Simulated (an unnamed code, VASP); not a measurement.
## Si3N4: VASP beside the unnamed code

INCAR

```
SYSTEM = Si3N4
ALGO = Normal
EDIFF = 1E-6
EDIFFG = -0.02
ENCUT = 520
GGA = PE
IBRION = 2
ISIF = 2
ISMEAR = -1
KPAR = 4
LASPH = .TRUE.
LCHARG = .FALSE.
LREAL = .FALSE.
LWAVE = .FALSE.
NELM = 100
NSW = 80
PREC = Accurate
SIGMA = 0.02
```

The input KPOINTS:

```
k-points
0
G
  4 4 10
  0 0 0
```

POSCAR

```
Si3N4
1.0
    7.6020000000      0.0000000000      0.0000000000
   -3.8010000000      6.5835251196      0.0000000000
    0.0000000000      0.0000000000      2.9060000000
Si N
6 8
Direct
    0.7684700000      0.1745300000      0.2500000000
    0.5939400000      0.7684700000      0.7500000000
    0.8254700000      0.5939400000      0.2500000000
    0.2315300000      0.8254700000      0.7500000000
    0.4060600000      0.2315300000      0.2500000000
    0.1745300000      0.4060600000      0.7500000000
    0.0305400000      0.3302300000      0.2459000000
    0.7003100000      0.0305400000      0.7459000000
    0.6697700000      0.7003100000      0.2459000000
    0.9694600000      0.6697700000      0.7459000000
    0.2996900000      0.9694600000      0.2459000000
    0.3302300000      0.2996900000      0.7459000000
    0.6666666667      0.3333333333      0.2502000000
    0.3333333333      0.6666666667      0.7502000000
```

Input for the unnamed code:

```yaml
crystal:
  lattice:
    - [7.602, 0.0, 0.0]
    - [-3.801, 6.5835251196, 0.0]
    - [0.0, 0.0, 2.906]
  atoms:
    - { symbol: Si, position: [0.76847, 0.17453, 0.25] }
    - { symbol: Si, position: [0.59394, 0.76847, 0.75] }
    - { symbol: Si, position: [0.82547, 0.59394, 0.25] }
    - { symbol: Si, position: [0.23153, 0.82547, 0.75] }
    - { symbol: Si, position: [0.40606, 0.23153, 0.25] }
    - { symbol: Si, position: [0.17453, 0.40606, 0.75] }
    - { symbol: "N", position: [0.03054, 0.33023, 0.2459] }
    - { symbol: "N", position: [0.70031, 0.03054, 0.7459] }
    - { symbol: "N", position: [0.66977, 0.70031, 0.2459] }
    - { symbol: "N", position: [0.96946, 0.66977, 0.7459] }
    - { symbol: "N", position: [0.29969, 0.96946, 0.2459] }
    - { symbol: "N", position: [0.33023, 0.29969, 0.7459] }
    - { symbol: "N", position: [0.6666666667, 0.3333333333, 0.2502] }
    - { symbol: "N", position: [0.3333333333, 0.6666666667, 0.7502] }
kpoints:
  mp_grid: { grid: [4, 4, 10] }
scf:
  occupations: { method: fermi_dirac, width: 0.02 }
hamiltonian:
  xc: pbe
  pseudopotentials: { kind: paw, frozen_core: stored }
output:
  forces: true
  stress: true
  populations: true
  efg: { quadrupole_moments_barn: { "N": 0.02044 } }
relax:
  f_tol: 0.02
  max_steps: 60
```

Alike in both runs: task relaxation of the atoms; functional PBE; k mesh 4 × 4 × 10; occupations fermi-dirac, width 0.02 eV; no spin polarisation.

```csv
,VASP,unnamed code
version,VASP 6.6.1,unnamed code
potentials or method,"VASP PAW PBE potentials, release 64 (Si, N)","plane-wave PAW, scalar-relativistic"
plane-wave cutoff (eV),520,420
valence electrons in the cell,64,64
```

The unnamed code gave:

- gap on the k mesh at the Fermi level, each at its own relaxed structure (eV): 4.34

Problem. What did VASP give for the same quantities?

Solution. gap on the k mesh at the Fermi level, each at its own relaxed structure (eV): 4.33.

The unnamed code's warnings: stress scf threshold loose.

Run times:

- unnamed code: 39 s of wall time on 1 thread of an Intel Xeon Platinum 8259CL (Skylake/Cascade Lake), started by `dft run input.yaml --threads 1 --pin off --max-ram 3072MiB --backend cpu --events-out ev --progress --plain --runs-dir out`.

Each time is that of a single run on a shared host, so it is rough. The unnamed code's time covers its whole relaxation, of 4 steps. The unnamed code was a development build.
